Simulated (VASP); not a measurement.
Write the native input for VASP 6.6.1 that does the following.

```
Task                   : single point
Functional             : r2SCAN
Potentials or basis    : VASP PAW PBE potentials, release 64 (Sn_d)
Cutoff                 : 520 eV
k mesh                 : 14 × 14 × 14
Occupations            : fermi-dirac, width 0.1 eV
Spin                   : no spin polarisation
Dipole correction      : no
Further INCAR settings : ALGO = Normal; EDIFF = 1e-07; NBANDS = 21
```

The system is Sn.

```
CELL_PARAMETERS angstrom
0.00000 3.28405 3.28405
3.28405 0.00000 3.28405
3.28405 3.28405 0.00000
ATOMIC_POSITIONS crystal
Sn 0.50000 0.50000 0.50000
Sn 0.75000 0.75000 0.75000
```

This isn't the form of Sn at room conditions, which is tetragonal (white tin).

These files were run (other wordings do the same):

POSCAR

```
Sn
1.0
    0.0000000000      3.2840539893      3.2840539893
    3.2840539893      0.0000000000      3.2840539893
    3.2840539893      3.2840539893      0.0000000000
Sn
2
Direct
    0.5000000000      0.5000000000      0.5000000000
    0.7500000000      0.7500000000      0.7500000000
```

INCAR.step1

```
SYSTEM = Sn
ALGO     = Normal         ! electronic algorithm
EDIFF    = 1E-4           ! SCF threshold, eV
ENCUT    = 520            ! plane-wave cutoff, eV
GGA      = PE             ! functional
ISMEAR   = -1             ! smearing method
LASPH    = .TRUE.         ! aspherical terms in the spheres
LCHARG   = .FALSE.        ! write CHGCAR
LREAL    = .FALSE.        ! projectors in reciprocal space
LWAVE    = .TRUE.         ! write WAVECAR
NBANDS   = 21             ! bands
NELM     = 100            ! most SCF steps
PREC     = Accurate       ! precision mode
SIGMA    = 0.1            ! smearing width, eV
```

INCAR.step2

```
SYSTEM = Sn
ALGO     = Normal         ! electronic algorithm
EDIFF    = 1E-7           ! SCF threshold, eV
ENCUT    = 520            ! plane-wave cutoff, eV
ISIF     = 2              ! what is computed and relaxed
ISMEAR   = -1             ! smearing method
ISTART   = 1            
LASPH    = .TRUE.         ! aspherical terms in the spheres
LCHARG   = .TRUE.         ! write CHGCAR
LELF     = .TRUE.         ! ELF
LMIXTAU  = .TRUE.       
LREAL    = .FALSE.        ! projectors in reciprocal space
LVHAR    = .TRUE.       
LWAVE    = .FALSE.        ! write WAVECAR
METAGGA  = R2SCAN         ! meta-GGA
NBANDS   = 21             ! bands
NELM     = 100            ! most SCF steps
PREC     = Accurate       ! precision mode
SIGMA    = 0.1            ! smearing width, eV
```

KPOINTS

```
k-points
0
G
  14 14 14
  0 0 0
```

Potentials or basis: VASP PAW PBE potentials, release 64 (Sn_d).

Command:

```console
$ cat potpaw_PBE.64/Sn_d/POTCAR > POTCAR
$ cp INCAR.step1 INCAR
$ mpirun -np 1 vasp_std > vasp.out
$ cp INCAR.step2 INCAR
$ mpirun -np 1 vasp_std > vasp.out
```

Results of the run:

| Property | Result |
| --- | --- |
| Pressure | 0.0 GPa |
| Band gap on the k mesh | zero (filled and empty bands touch) |

Caveat: the PAW data sets were made with another functional, which shifts forces and pressure a little; spin-orbit coupling is left out, which moves the levels of the heavy elements.

It took 8 min on 1 thread of Intel(R) Xeon(R) Platinum 8259CL CPU @ 2.50GHz (Skylake/Cascade Lake) (shared host), peak memory 0.29 GiB.
